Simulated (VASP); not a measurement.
Si2W: relaxation of cell and atoms with PBE

Si2W:

```
Si W
1.0
     5.24229    0.00000    0.00000
    -2.62115    4.53996    0.00000
     0.00000    0.00000    5.76727
Si W
6 3
Direct
  0.41500 0.27200 0.21300
  0.72800 0.14300 0.54633
  0.85700 0.58500 0.87967
  0.27200 0.41500 0.78700
  0.14300 0.72800 0.45367
  0.58500 0.85700 0.12033
  0.46500 0.00000 0.33333
  0.00000 0.46500 0.66667
  0.53500 0.53500 0.00000
```

| Quantity | Value |
| --- | --- |
| Program | VASP 6.6.1 |
| Task | relaxation of cell and atoms |
| Functional | PBE |
| Potentials or basis | VASP PAW PBE potentials, release 64 (Si, W_sv) |
| Cutoff | 500 eV |
| k mesh | 6 × 6 × 4 |
| Occupations | gaussian, width 0.1 eV |
| Spin | no spin polarisation |
| Dipole correction | no |
| Second try | timeout |
| Further INCAR settings | ALGO = Normal; EDIFF = 1e-07; IBRION = 2; EDIFFG = -0.04; NSW = 90; ISIF = 3 |

```
Relaxed volume                        : 13.62 Å³/atom
Relaxed cell                          : a = 4.617 Å, b = 4.617 Å, c = 6.639 Å, α = 90.00°, β = 90.00°, γ = 120.00°
Space group after relaxing (to 0.1 Å) : P6_422 (No. 181)
Pressure after relaxing               : 0.1 GPa
Largest force after relaxing          : 0.031 eV/Å
Band gap on the k mesh                : 0.01 eV (least direct gap 0.63 eV)
```

Forces on the atoms (eV/Å):
```
Si   0.020 -0.011  0.022
Si  -0.001  0.022  0.022
Si  -0.019 -0.012  0.022
Si  -0.019  0.012 -0.022
Si   0.020  0.011 -0.022
Si  -0.001 -0.022 -0.022
W    0.028  0.000  0.000
W   -0.014  0.024  0.000
W   -0.014 -0.024  0.000
```

Stress tensor (GPa, compression positive):
```
0.00 0.00 0.00
0.00 0.00 0.00
0.00 0.00 0.32
```

Final structure:
```
Si W
1.0
     4.61659    0.00000    0.00000
    -2.30829    3.99808    0.00000
     0.00000    0.00000    6.63913
Si W
6 3
Direct
  0.16305 0.32736 0.33309
  0.67264 0.83568 0.66642
  0.16432 0.83695 0.99975
  0.32736 0.16305 0.66691
  0.83568 0.67264 0.33358
  0.83695 0.16432 0.00025
  0.49941 0.00000 0.33333
  0.00000 0.49941 0.66667
  0.50059 0.50059 0.00000
```

Levels at points of the mesh, in eV from the valence-band top:
```
           k point  band 30  band 31  band 32  band 33  band 34  band 35  band 36  band 37
(0.00, 0.00, 0.00)    -3.41    -3.07    -2.62    -0.95     2.19     2.19     2.26     2.30
(0.50, 0.00, 0.00)    -2.30    -1.66    -1.19    -0.67     0.01     0.78     0.87     0.95
(0.00, 0.00, 0.50)    -2.77    -2.64    -0.73    -0.73     1.75     1.98     1.98     2.23
(0.50, 0.00, 0.50)    -2.98    -2.11    -1.29     0.00     0.63     1.04     1.24     1.41
```

Wall time 27 min on 8 MPI ranks on Intel(R) Xeon(R) Platinum 8259CL CPU @ 2.50GHz (Skylake/Cascade Lake), with other jobs on the host, peak memory 0.36 GiB a rank.

Caveat: a cell axis changed by over 15 % at a fixed basis, so the end point is rough; spin-orbit coupling is left out, which moves the levels of the heavy elements. A k mesh can miss the band edges.
